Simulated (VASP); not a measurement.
# Se in VASP: notebook, part 2 of 2

VASP 6.6.1. The steps go on from the part before.

## Step 3: Single point, LDA

This run uses another cell than the first one, of 21.54 Å³/atom.

INCAR

```
SYSTEM = Se
PREC = Accurate ; ENCUT = 500
EDIFF = 1E-6 ; ISMEAR = -1
SIGMA = 0.02 ; LREAL = .FALSE.
LASPH = .TRUE. ; NELM = 120
ALGO = Normal ; ISIF = 2
LWAVE = .FALSE. ; LCHARG = .FALSE.
NBANDS = 9 ; GGA_COMPAT = .FALSE.
```

KPOINTS

```
regular mesh
0
G
  15 15 15
  0 0 0
```

POSCAR

```
Se
1.0
    2.7821715534      0.0000000000      0.0000000000
    0.0000000000      2.7821715534      0.0000000000
    0.0000000000      0.0000000000      2.7821715534
Se
1
Direct
    0.0000000000      0.0000000000      0.0000000000
```

Potentials or basis: VASP PAW LDA potentials, release 64 (Se).

Launch:

```sh
$ cat potpaw_LDA.64/Se/POTCAR > POTCAR
$ mpirun -np 1 vasp_std > vasp.out
```

OUTCAR:

```text
SYSTEM = Se
   PREC = Accurate
   ENCUT = 500
   EDIFF = 1E-6
   ISMEAR = -1
   LREAL = .FALSE.
   LASPH = .TRUE.
   NELM = 120
   ISIF = 2

 ion  position               nearest neighbor table
   1  0.000  0.000  0.000-

  LATTYP: Found a simple cubic cell.
 ALAT       =     2.7821715534

  Lattice vectors:

 A1 = (   2.7821715534,   0.0000000000,   0.0000000000)
 A2 = (   0.0000000000,   2.7821715534,   0.0000000000)
 A3 = (   0.0000000000,   0.0000000000,   2.7821715534)

Analysis of symmetry for initial positions (statically):
=====================================================================
 Subroutine PRICEL returns:
 Original cell was already a primitive cell.

 Routine SETGRP: Setting up the symmetry group for a
 simple cubic supercell.

 Subroutine GETGRP returns: Found 48 space group operations
 (whereof 48 operations were pure point group operations)
 out of a pool of 48 trial point group operations.

The static configuration has the point symmetry O_h .

Analysis of symmetry for dynamics (positions and initial velocities):
=====================================================================
 Subroutine PRICEL returns:
 Original cell was already a primitive cell.

 Routine SETGRP: Setting up the symmetry group for a
 simple cubic supercell.

 Subroutine GETGRP returns: Found 48 space group operations
 (whereof 48 operations were pure point group operations)
 out of a pool of 48 trial point group operations.

The dynamic configuration has the point symmetry O_h .

 Subroutine INISYM returns: Found 48 space group operations
 (whereof 48 operations are pure point group operations),
 and found     1 'primitive' translations

----------------------------------------------------------------------------------------

                                     Primitive cell

  volume of cell :      21.5353

  direct lattice vectors                    reciprocal lattice vectors
     2.782171553  0.000000000  0.000000000     0.359431466  0.000000000  0.000000000
     0.000000000  2.782171553  0.000000000     0.000000000  0.359431466  0.000000000
     0.000000000  0.000000000  2.782171553     0.000000000  0.000000000  0.359431466

  length of vectors
     2.782171553  2.782171553  2.782171553     0.359431466  0.359431466  0.359431466

  position of ions in fractional coordinates (direct lattice)
     0.000000000  0.000000000  0.000000000

  ion indices of the primitive-cell ions
   primitive index   ion index
                 1           1

----------------------------------------------------------------------------------------

 KPOINTS: regular mesh

Automatic generation of k-mesh.
 Grid dimensions read from file:
 generate k-points for:   15   15   15

 Generating k-lattice:

  Cartesian coordinates                     Fractional coordinates (reciprocal lattice)
     0.023962098  0.000000000  0.000000000     0.066666667  0.000000000  0.000000000
     0.000000000  0.023962098  0.000000000     0.000000000  0.066666667  0.000000000
     0.000000000  0.000000000  0.023962098     0.000000000  0.000000000  0.066666667

  Length of vectors
     0.023962098  0.023962098  0.023962098

  Shift w.r.t. Gamma in fractional coordinates (k-lattice)
     0.000000000  0.000000000  0.000000000

 Subroutine IBZKPT returns following result:
 ===========================================

 Found    120 irreducible k-points:

 Following reciprocal coordinates:
            Coordinates               Weight
  0.000000  0.000000  0.000000      1.000000
  0.066667  0.000000  0.000000      6.000000
  0.133333  0.000000  0.000000      6.000000
  0.200000  0.000000  0.000000      6.000000
  0.266667  0.000000  0.000000      6.000000
  0.333333  0.000000  0.000000      6.000000
[... 16 lines left out ...]
  0.266667  0.200000  0.000000     24.000000
  0.333333  0.200000  0.000000     24.000000
 [... further k-points ...]
   k-points           NKPTS =    120   k-points in BZ     NKDIM =    120   number of bands    NBANDS=      9
   number of dos      NEDOS =    301   number of ions     NIONS =      1
   total plane-waves  NPLWV =   8000
   dimension x,y,z NGX =    20 NGY =   20 NGZ =   20
   dimension x,y,z NGXF=    40 NGYF=   40 NGZF=   40
   ions per type =               1
   NGX,Y,Z   is equivalent  to a cutoff of  11.95, 11.95, 11.95 a.u.
   NGXF,Y,Z  is equivalent  to a cutoff of  23.90, 23.90, 23.90 a.u.
 SYSTEM =  Se
   PREC   = accura    normal or accurate (medium, high low for compatibility)
   ISTART =      0    job   : 0-new  1-cont  2-samecut
   ICHARG =      2    charge: 1-file 2-atom 10-const
   ISPIN  =      1    spin polarized calculation?
   LNONCOLLINEAR =      F non collinear calculations
   LSORBIT =      F    spin-orbit coupling
   LASPH  =      T    aspherical Exc in radial PAW
   ENCUT  =  500.0 eV  36.75 Ry    6.06 a.u.   5.07  5.07  5.07*2*pi/ulx,y,z
   NELM   =    120;   NELMIN=  2; NELMDL= -5     # of ELM steps
   EDIFF  = 0.1E-05   stopping-criterion for ELM
   LREAL  =      F    real-space projection
   EDIFFG = 0.1E-04   stopping-criterion for IOM
   NSW    =      0    number of steps for IOM
   IBRION =     -1    ionic relax: 0-MD 1-quasi-New 2-CG
   NFREE  =      0    steps in history (QN), initial steepest desc. (CG)
   ISIF   =      2    stress and relaxation
   ISYM   =      2    0-nonsym 1-usesym 2-fastsym
   POTIM  = 0.5000    time-step for ionic-motion
   TEBEG  =    0.0;   TEEND  =   0.0 temperature during run
   PSTRESS=    0.0 pullay stress
   NELECT =       6.0000    total number of electrons
   NUPDOWN=      -1.0000    fix difference up-down
   EMIN   =  10.00;   EMAX   =-10.00  energy-range for DOS
   EFERMI =   0.00;   METHOD = LEGACY
   ISMEAR =    -1;   SIGMA  =   0.02  broadening in eV -4-tet -1-fermi 0-gaus
   EFERMI_NEDOS =   21; number of points for ismear=-14 and -15
   IALGO  =     38    algorithm
   IMIX   =      4    mixing-type and parameters
     AMIX     =   0.40;   BMIX     =  1.00
     AMIX_MAG =   1.60;   BMIX_MAG =  1.00
  volume/ion in A,a.u.               =      21.54       145.33
  Fermi-wavevector in a.u.,A,eV,Ry     =   1.069239  2.020568 15.555152  1.143271
  Thomas-Fermi vector in A             =   2.204912
   LORBIT       =      0    0 simple, 1 ext, 2 COOP (PROOUT), +10 PAW based schemes
   GGA     = CA    functional components
   LHFCALC =     F    Hartree Fock is set to
   AEXX    =    0.0000 exact exchange contribution
   IVDW    =     0    specifies the selected vdW correction
   LEPSILON=     F    determine dielectric tensor
   LRPA    =     F    only Hartree local field effects (RPA)
 non-spin polarized calculation
  energy-cutoff  :      500.00
  volume of cell :       21.54
 maximum number of plane-waves:       558
   NGX = 11   NGY = 11   NGZ = 11

 number of electron       6.0000003 magnetization

 Free energy of the ion-electron system (eV)
  ---------------------------------------------------
  ext. energy  EPLUGINS =         0.00000000
  ---------------------------------------------------
  free energy    TOTEN  =        -4.08445380 eV

  energy without entropy =       -4.08347860  energy(sigma->0) =       -4.08396620

 E-fermi :   5.3045     XC(G=0): -10.3687

 val. band max:        5.2988512634   @ k =   0.3333   0.3333   0.2000
 cond. band min:       5.3192596489   @ k =   0.2667   0.1333   0.0000
 fundamental gap:      0.0204083854
 Fermi energy:         5.3044527142

 k-point     1 :       0.0000    0.0000    0.0000
  band No.  band energies     occupation
      1     -11.1445      2.00000
      2       6.7768      0.00000
      3       6.7768      0.00000
      4       6.7768      0.00000
      5      13.0492      0.00000
      6      13.0492      0.00000
      7      13.2322      0.00000
      8      28.0190      0.00000
      9      28.0190      0.00000

 k-point     2 :       0.0667    0.0000    0.0000
  band No.  band energies     occupation
      1     -11.0774      2.00000
      2       6.0250      0.00000
      3       6.8301      0.00000
      4       6.8301      0.00000
      5      13.1160      0.00000
      6      13.2454      0.00000
      7      14.0014      0.00000
      8      26.7063      0.00000
      9      26.7063      0.00000
[... 253 lines left out ...]
 k-point    24 :       0.3333    0.2000    0.0000
  band No.  band energies     occupation
      1      -9.0921      2.00000
      2       0.2594      2.00000
      3       4.0463      2.00000
      4       8.2797      0.00000
      5      14.0231      0.00000
      6      15.7726      0.00000
      7      20.3054      0.00000
      8      20.9474      0.00000
      9      22.0902      0.00000

 [... further k-points ...]

------------------------ aborting loop because EDIFF is reached ----------------------------------------

  FORCE on cell =-STRESS in cart. coord.  units (eV):
  Direction    XX          YY          ZZ          XY          YZ          ZX
  --------------------------------------------------------------------------------------
  -------------------------------------------------------------------------------------
  Total       -0.1537104     -0.1537104     -0.1537104     -0.0000000      0.0000000     -0.0000000
  in kB      -11.4356849    -11.4356849    -11.4356849     -0.0000000      0.0000000     -0.0000000
  external PRESSURE =     -11.4356849 kB  Pullay stress =       0.0000000 kB

 VOLUME and BASIS-vectors are now :
 -----------------------------------------------------------------------------
  energy-cutoff  :      500.00
  volume of cell :       21.54
      direct lattice vectors                 reciprocal lattice vectors
     2.782171553  0.000000000  0.000000000     0.359431466  0.000000000  0.000000000
     0.000000000  2.782171553  0.000000000     0.000000000  0.359431466  0.000000000
     0.000000000  0.000000000  2.782171553     0.000000000  0.000000000  0.359431466

 POSITION                                       TOTAL-FORCE (eV/Angst)
 -----------------------------------------------------------------------------------
      0.00000      0.00000      0.00000         0.000000      0.000000      0.000000
 -----------------------------------------------------------------------------------
    total drift:                               -0.000000     -0.000000      0.000000

  FREE ENERGIE OF THE ION-ELECTRON SYSTEM (eV)
  ---------------------------------------------------
  free  energy   TOTEN  =        -4.0844538011 eV

  energy  without entropy=       -4.0834785958  energy(sigma->0) =       -4.08396620
```

OSZICAR:

```text
N       E                     dE             d eps       ncg     rms          rms(c)
DAV:   1     0.907239586044E+01    0.90724E+01   -0.27425E+03  2168   0.545E+02
DAV:   2    -0.377599590783E+01   -0.12848E+02   -0.12098E+02  2883   0.761E+01
DAV:   3    -0.408565077668E+01   -0.30965E+00   -0.30928E+00  2539   0.110E+01
DAV:   4    -0.408622407767E+01   -0.57330E-03   -0.57328E-03  3089   0.577E-01
DAV:   5    -0.408622460132E+01   -0.52365E-06   -0.52354E-06  2615   0.137E-02    0.429E+00
DAV:   6    -0.408509292731E+01    0.11317E-02   -0.36510E-04  2680   0.124E-01    0.256E+00
DAV:   7    -0.408445621672E+01    0.63671E-03   -0.72026E-04  2364   0.180E-01    0.387E-02
DAV:   8    -0.408445313217E+01    0.30845E-05   -0.28788E-05  2500   0.293E-02    0.894E-03
DAV:   9    -0.408445380113E+01   -0.66896E-06   -0.11350E-06  2286   0.624E-03
   1 F= -.40844538E+01 E0= -.40839662E+01  d E =-.975205E-03
```

stdout:

```text
POSCAR found type information on POSCAR Se
 POSCAR found :  1 types and       1 ions
 scaLAPACK will be used
 LDA part: xc-table for (Slater(with rela. corr.)+CA(PZ))
 , standard interpolation
 POSCAR, INCAR and KPOINTS ok, starting setup
 FFT: planning ... GRIDC
 FFT: planning ... GRID_SOFT
 FFT: planning ... GRID
 WAVECAR not read
 entering main loop
```

Run time: 8.4 s. Hardware: 1 thread of Intel Xeon 8481C, shared host; peak memory 0.13 GiB.

Results:

| Property | Result |
| --- | --- |
| Free energy | -4.0845 eV |
| Pressure | -1.1 GPa |
| Band gap on the k mesh | zero (bands 3 and 4 overlap by 6.40 eV) |

The gap in the log of VASP goes by the Fermi energy; the results here count the filled bands.